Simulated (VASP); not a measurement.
# BC5: single point with PBE

The system is BC5.

```xyz
6
Lattice="2.5516 0.0000 0.0000 -1.2758 2.2097 0.0000 0.0000 0.0000 6.3997" Properties=species:S:1:pos:R:3 pbc="T T T"
C     0.0000    0.0000    5.7529
C     1.2758    0.7366    3.7205
C     0.0000    0.0000    4.2530
C     1.2758    0.7366    2.1697
C     0.0000    1.4731    1.6608
B     0.0000    1.4731    0.0485
```

```yaml
Program: VASP 6.6.1
Task: single point
Functional: PBE
Potentials_or_basis: VASP PAW PBE potentials, release 64 (C, B)
Cutoff: 520 eV
k_mesh: 14 × 14 × 5
Occupations: fermi-dirac, width 0.02 eV
Spin: no spin polarisation
Dipole_correction: no
Further_INCAR_settings: ALGO = Normal; EDIFF = 1e-06; NBANDS = 20
```

```json
{
 "Pressure": "0.0 GPa",
 "Largest force": "0.141 eV/Å",
 "Band gap on the k mesh": "zero (an odd number of electrons rules out a gap without spin polarisation)"
}
```

Forces in eV/Å, atoms in the order of the input:
```
C    0.000  0.000  0.125
C    0.000  0.000  0.080
C    0.000  0.000 -0.087
C    0.000  0.000 -0.084
C    0.000  0.000  0.107
B    0.000  0.000 -0.141
```

Stress tensor (GPa, compression positive):
```
 0.12  0.00  0.00
 0.00  0.12  0.00
 0.00  0.00 -0.29
```

Levels at points of the mesh, in eV from the Fermi level:
```
           k point  band 10  band 11  band 12  band 13  band 14  band 15
(0.00, 0.00, 0.00)     0.86     2.60     2.60     6.83     6.83     7.03
(0.50, 0.00, 0.00)    -3.00    -2.81    -0.64     5.51     6.01     7.93
```

Wall time 36 s on 1 thread of Intel(R) Xeon(R) Platinum 8559C (Emerald Rapids), on a shared host, peak memory 0.18 GiB.

Caveat: an odd number of electrons without spin polarisation forces a metal; a magnetic or distorted state may lie lower.
